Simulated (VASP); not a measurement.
# Al3GaN4 (P-4m2) in VASP: notebook

The runs below take Al3GaN4 through relaxation of cell and atoms, with PBE.

Everything below comes from runs of VASP 6.6.1. Logs are shortened: lines on timing, memory, paths and dates and some standing lists are left out, and cuts for length are marked.

## 1. The cell of the first run

It takes space group P-4m2 (No. 115, tetragonal). The conventional cell has a = 3.142 Å, b = 3.142 Å, c = 8.860 Å, α = 90.00°, β = 90.00°, γ = 90.00°. Within 2.5 Å of Al (site symmetry 2mm) lie 4 N at 1.90 to 1.91 Å. Al (site symmetry -4m2) has 4 N at 1.91 Å within 2.5 Å. Ga (site symmetry -4m2) has 4 N at 1.96 Å within 2.6 Å. Within 2.5 Å of N (site symmetry 2mm) lie 2 Al at 1.90 Å and 2 Ga at 1.96 Å. Within 2.5 Å of N (site symmetry 2mm) lie 4 Al at 1.91 Å.

## 2. Relaxation of cell and atoms, PBE

File INCAR:

```
SYSTEM = Al3GaN4
PREC = Accurate
ENCUT = 600
EDIFF = 1E-7
ISMEAR = 0
SIGMA = 0.02
LREAL = .FALSE.
LASPH = .TRUE.
NELM = 120
ALGO = Normal
ISIF = 3
LWAVE = .FALSE.
LCHARG = .FALSE.
GGA = PE
IBRION = 2
NSW = 100
EDIFFG = -0.01
GGA_COMPAT = .FALSE.
NELMIN = 4
```

File KPOINTS:

```
Automatic mesh
0
G
  8 8 4
  0 0 0
```

File POSCAR:

```
Al3GaN4
1.0
    3.1420120000      0.0000000000      0.0000000000
    0.0000000000      3.1420120000      0.0000000000
    0.0000000000      0.0000000000      8.8599901000
Al Ga N
3 1 4
Direct
    0.5000000000      0.5000000000      0.2541720000
    0.0000000000      0.0000000000      0.5000000000
    0.5000000000      0.5000000000      0.7458280000
    0.0000000000      0.0000000000      0.0000000000
    0.5000000000      0.0000000000      0.1327890000
    0.0000000000      0.5000000000      0.3769740000
    0.5000000000      0.0000000000      0.6230260000
    0.0000000000      0.5000000000      0.8672110000
```

Potentials or basis: VASP PAW PBE potentials, release 64 (Al, Ga_d, N).

Launch:

```sh
> cat potpaw_PBE.64/Al/POTCAR potpaw_PBE.64/Ga_d/POTCAR potpaw_PBE.64/N/POTCAR > POTCAR
> mpirun -np 1 vasp_std > vasp.out
```

OUTCAR:

```text
SYSTEM = Al3GaN4
   PREC = Accurate
   ENCUT = 600
   EDIFF = 1E-7
   ISMEAR = 0
   LREAL = .FALSE.
   LASPH = .TRUE.
   NELM = 120
   ISIF = 3
   GGA = PE
   IBRION = 2
   NSW = 100
   EDIFFG = -0.01
   NELMIN = 4

 ion  position               nearest neighbor table
   1  0.500  0.500  0.254-   5 1.90   5 1.90   6 1.91   6 1.91   2 3.11   2 3.11   2 3.11   2 3.11

   2  0.000  0.000  0.500-   6 1.91   7 1.91   6 1.91   7 1.91   1 3.11   3 3.11   1 3.11   1 3.11
                             3 3.11   3 3.11   1 3.11   3 3.11
   3  0.500  0.500  0.746-   8 1.90   8 1.90   7 1.91   7 1.91   2 3.11   2 3.11   2 3.11   2 3.11

   4  0.000  0.000  0.000-   5 1.96   8 1.96   8 1.96   5 1.96
   5  0.500  0.000  0.133-   1 1.90   1 1.90   4 1.96   4 1.96
   6  0.000  0.500  0.377-   1 1.91   1 1.91   2 1.91   2 1.91
   7  0.500  0.000  0.623-   3 1.91   3 1.91   2 1.91   2 1.91
   8  0.000  0.500  0.867-   3 1.90   3 1.90   4 1.96   4 1.96

  LATTYP: Found a simple tetragonal cell.
 ALAT       =     3.1420120000
 C/A-ratio  =     2.8198460413

  Lattice vectors:

 A1 = (   3.1420120000,   0.0000000000,   0.0000000000)
 A2 = (   0.0000000000,   3.1420120000,   0.0000000000)
 A3 = (   0.0000000000,   0.0000000000,   8.8599901000)

Analysis of symmetry for initial positions (statically):
=====================================================================
 Subroutine PRICEL returns:
 Original cell was already a primitive cell.

 Routine SETGRP: Setting up the symmetry group for a
 simple tetragonal supercell.

 Subroutine GETGRP returns: Found  8 space group operations
 (whereof  8 operations were pure point group operations)
 out of a pool of 16 trial point group operations.

The static configuration has the point symmetry D_2d.

Analysis of symmetry for dynamics (positions and initial velocities):
=====================================================================
 Subroutine PRICEL returns:
 Original cell was already a primitive cell.

 Routine SETGRP: Setting up the symmetry group for a
 simple tetragonal supercell.

 Subroutine GETGRP returns: Found  8 space group operations
 (whereof  8 operations were pure point group operations)
 out of a pool of 16 trial point group operations.

The dynamic configuration has the point symmetry D_2d.

 Subroutine INISYM returns: Found  8 space group operations
 (whereof  8 operations are pure point group operations),
 and found     1 'primitive' translations

----------------------------------------------------------------------------------------

                                     Primitive cell

  volume of cell :      87.4679

  direct lattice vectors                    reciprocal lattice vectors
     3.142012000  0.000000000  0.000000000     0.318267403  0.000000000  0.000000000
     0.000000000  3.142012000  0.000000000     0.000000000  0.318267403  0.000000000
     0.000000000  0.000000000  8.859990100     0.000000000  0.000000000  0.112866943

  length of vectors
     3.142012000  3.142012000  8.859990100     0.318267403  0.318267403  0.112866943

  position of ions in fractional coordinates (direct lattice)
     0.500000000  0.500000000  0.254172000
     0.000000000  0.000000000  0.500000000
     0.500000000  0.500000000  0.745828000
     0.000000000  0.000000000  0.000000000
     0.500000000  0.000000000  0.132789000
     0.000000000  0.500000000  0.376974000
     0.500000000  0.000000000  0.623026000
     0.000000000  0.500000000  0.867211000

  ion indices of the primitive-cell ions
   primitive index   ion index
                 1           1
                 2           2
                 3           3
                 4           4
                 5           5
                 6           6
                 7           7
                 8           8

----------------------------------------------------------------------------------------

 KPOINTS: Automatic mesh

Automatic generation of k-mesh.
 Grid dimensions read from file:
 generate k-points for:    8    8    4

 Generating k-lattice:

  Cartesian coordinates                     Fractional coordinates (reciprocal lattice)
     0.039783425  0.000000000  0.000000000     0.125000000  0.000000000  0.000000000
     0.000000000  0.039783425  0.000000000     0.000000000  0.125000000  0.000000000
     0.000000000  0.000000000  0.028216736     0.000000000  0.000000000  0.250000000

  Length of vectors
     0.039783425  0.039783425  0.028216736

  Shift w.r.t. Gamma in fractional coordinates (k-lattice)
     0.000000000  0.000000000  0.000000000

 Subroutine IBZKPT returns following result:
 ===========================================

 Found     45 irreducible k-points:

 Following reciprocal coordinates:
            Coordinates               Weight
  0.000000  0.000000  0.000000      1.000000
  0.125000  0.000000  0.000000      4.000000
  0.250000  0.000000  0.000000      4.000000
  0.375000  0.000000  0.000000      4.000000
  0.500000  0.000000  0.000000      2.000000
  0.125000  0.125000  0.000000      4.000000
[... 16 lines left out ...]
  0.375000  0.125000  0.250000     16.000000
  0.500000  0.125000  0.250000      8.000000
 [... further k-points ...]
   k-points           NKPTS =     45   k-points in BZ     NKDIM =     45   number of bands    NBANDS=     26
   number of dos      NEDOS =    301   number of ions     NIONS =      8
   total plane-waves  NPLWV =  56448
   dimension x,y,z NGX =    28 NGY =   28 NGZ =   72
   dimension x,y,z NGXF=    56 NGYF=   56 NGZF=  144
   ions per type =               3   1   4
   NGX,Y,Z   is equivalent  to a cutoff of  14.81, 14.81, 13.51 a.u.
   NGXF,Y,Z  is equivalent  to a cutoff of  29.63, 29.63, 27.02 a.u.
 SYSTEM =  Al3GaN4
   PREC   = accura    normal or accurate (medium, high low for compatibility)
   ISTART =      0    job   : 0-new  1-cont  2-samecut
   ICHARG =      2    charge: 1-file 2-atom 10-const
   ISPIN  =      1    spin polarized calculation?
   LNONCOLLINEAR =      F non collinear calculations
   LSORBIT =      F    spin-orbit coupling
   LASPH  =      T    aspherical Exc in radial PAW
   ENCUT  =  600.0 eV  44.10 Ry    6.64 a.u.   6.28  6.28 17.70*2*pi/ulx,y,z
   NELM   =    120;   NELMIN=  4; NELMDL= -5     # of ELM steps
   EDIFF  = 0.1E-06   stopping-criterion for ELM
   LREAL  =      F    real-space projection
   EDIFFG = -.1E-01   stopping-criterion for IOM
   NSW    =    100    number of steps for IOM
   IBRION =      2    ionic relax: 0-MD 1-quasi-New 2-CG
   NFREE  =      1    steps in history (QN), initial steepest desc. (CG)
   ISIF   =      3    stress and relaxation
   ISYM   =      2    0-nonsym 1-usesym 2-fastsym
   POTIM  = 0.5000    time-step for ionic-motion
   TEBEG  =    0.0;   TEEND  =   0.0 temperature during run
   PSTRESS=    0.0 pullay stress
   NELECT =      42.0000    total number of electrons
   NUPDOWN=      -1.0000    fix difference up-down
   EMIN   =  10.00;   EMAX   =-10.00  energy-range for DOS
   EFERMI =   0.00;   METHOD = LEGACY
   ISMEAR =     0;   SIGMA  =   0.02  broadening in eV -4-tet -1-fermi 0-gaus
   EFERMI_NEDOS =   21; number of points for ismear=-14 and -15
   IALGO  =     38    algorithm
   IMIX   =      4    mixing-type and parameters
     AMIX     =   0.40;   BMIX     =  1.00
     AMIX_MAG =   1.60;   BMIX_MAG =  1.00
  volume/ion in A,a.u.               =      10.93        73.78
  Fermi-wavevector in a.u.,A,eV,Ry     =   1.281961  2.422556 22.360156  1.643425
  Thomas-Fermi vector in A             =   2.414301
   LORBIT       =      0    0 simple, 1 ext, 2 COOP (PROOUT), +10 PAW based schemes
   GGA     = PE    functional components
   LHFCALC =     F    Hartree Fock is set to
   AEXX    =    0.0000 exact exchange contribution
   IVDW    =     0    specifies the selected vdW correction
   LEPSILON=     F    determine dielectric tensor
   LRPA    =     F    only Hartree local field effects (RPA)
 conjugate gradient relaxation of ions
 non-spin polarized calculation
 Gauss-broadening in eV      SIGMA  =   0.02
  energy-cutoff  :      600.00
  volume of cell :       87.47
 maximum number of plane-waves:      2940
 NGX is ok and might be reduce to    28
   NGX = 13   NGY = 13   NGZ = 35

--------------------------------------- Ionic step        1  -------------------------------------------

 number of electron      41.9999994 magnetization

 Free energy of the ion-electron system (eV)
  ---------------------------------------------------
  ext. energy  EPLUGINS =         0.00000000
  ---------------------------------------------------
  free energy    TOTEN  =       -56.68066719 eV

  energy without entropy =      -56.68066719  energy(sigma->0) =      -56.68066719

------------------------ aborting loop because EDIFF is reached ----------------------------------------

  FORCE on cell =-STRESS in cart. coord.  units (eV):
  Direction    XX          YY          ZZ          XY          YZ          ZX
  --------------------------------------------------------------------------------------
  -------------------------------------------------------------------------------------
  Total       -0.1705593     -0.1705593     -0.1544385      0.0000000      0.0000000      0.0000000
  in kB       -3.1241866     -3.1241866     -2.8288978      0.0000000      0.0000000      0.0000000
  external PRESSURE =      -3.0257570 kB  Pullay stress =       0.0000000 kB
[... 69 lines left out ...]
  energy  without entropy=      -56.6807329849  energy(sigma->0) =      -56.68073298

--------------------------------------- Ionic step        3  -------------------------------------------

 number of electron      41.9999994 magnetization

 Free energy of the ion-electron system (eV)
  ---------------------------------------------------
  ext. energy  EPLUGINS =         0.00000000
  ---------------------------------------------------
  free energy    TOTEN  =       -56.68082636 eV

  energy without entropy =      -56.68082636  energy(sigma->0) =      -56.68082636

 E-fermi :   5.7511     XC(G=0): -11.0302

 val. band max:        5.6261816043   @ k =   0.0000   0.0000   0.0000
 cond. band min:       8.8552197646   @ k =   0.0000   0.0000   0.0000
 fundamental gap:      3.2290381603
 Fermi energy:         5.7510651742

 k-point     1 :       0.0000    0.0000    0.0000
  band No.  band energies     occupation
      1      -9.5275      2.00000
      2      -8.7620      2.00000
      3      -8.4295      2.00000
      4      -7.5974      2.00000
      5      -7.2100      2.00000
      6      -7.2100      2.00000
[... 685 lines left out ...]
     25      12.8212      0.00000
     26      13.7028      0.00000

 [... further k-points ...]

------------------------ aborting loop because EDIFF is reached ----------------------------------------

  FORCE on cell =-STRESS in cart. coord.  units (eV):
  Direction    XX          YY          ZZ          XY          YZ          ZX
  --------------------------------------------------------------------------------------
  -------------------------------------------------------------------------------------
  Total       -0.0024976     -0.0024976      0.0051197      0.0000000      0.0000000      0.0000000
  in kB       -0.0458266     -0.0458266      0.0939393      0.0000000      0.0000000      0.0000000
  external PRESSURE =       0.0007620 kB  Pullay stress =       0.0000000 kB
[... 23 lines left out ...]
  FREE ENERGIE OF THE ION-ELECTRON SYSTEM (eV)
  ---------------------------------------------------
  free  energy   TOTEN  =       -56.6808263579 eV

  energy  without entropy=      -56.6808263579  energy(sigma->0) =      -56.68082636

 reached required accuracy - stopping structural energy minimisation
```

Wall time 5.5 min (1 thread of Oxide Virtual Turin-like, shared host); peak memory 0.26 GiB.

Results:

```yaml
Free_energy: -56.6808 eV
Relaxed_volume: 10.91 Å³/atom
Relaxed_cell: a = 3.140 Å, b = 3.140 Å, c = 8.855 Å, α = 90.00°, β = 90.00°, γ = 90.00°
Space_group_after_relaxing_to_0.1_Å: P-4m2 (No. 115)
Energy_gained_by_relaxing: 0.0 meV/atom
Ionic_steps: 3
Pressure_after_relaxing: 0.0 GPa
Largest_force_after_relaxing: 0.009 eV/Å
Band_gap_on_the_k_mesh: 3.23 eV
```

Forces on the atoms (eV/Å):
```
Al   0.000  0.000  0.009
Al   0.000  0.000  0.000
Al   0.000  0.000 -0.009
Ga   0.000  0.000  0.000
N    0.000  0.000  0.008
N    0.000  0.000 -0.001
N    0.000  0.000  0.001
N    0.000  0.000 -0.008
```

Step by step:
```csv
step,energy change (eV),largest force (eV/Å),pressure (GPa),volume (Å³)
1,0.0000,0.0252,-0.30,87.47
2,-0.0001,0.0150,0.26,87.21
3,-0.0002,0.0086,0.00,87.32
```

Final structure:
```yaml
crystal:
  lattice:
    - [3.14017, 0.00000, 0.00000]
    - [0.00000, 3.14017, 0.00000]
    - [0.00000, 0.00000, 8.85529]
  atoms:
    - { symbol: Al, position: [0.50000, 0.50000, 0.25417] }
    - { symbol: Al, position: [0.00000, 0.00000, 0.50000] }
    - { symbol: Al, position: [0.50000, 0.50000, 0.74583] }
    - { symbol: Ga, position: [0.00000, 0.00000, 0.00000] }
    - { symbol: N, position: [0.50000, 0.00000, 0.13287] }
    - { symbol: N, position: [0.00000, 0.50000, 0.37697] }
    - { symbol: N, position: [0.50000, 0.00000, 0.62303] }
    - { symbol: N, position: [0.00000, 0.50000, 0.86713] }
```

A k mesh can miss the band edges.

(Continued in part 2 of 2.)
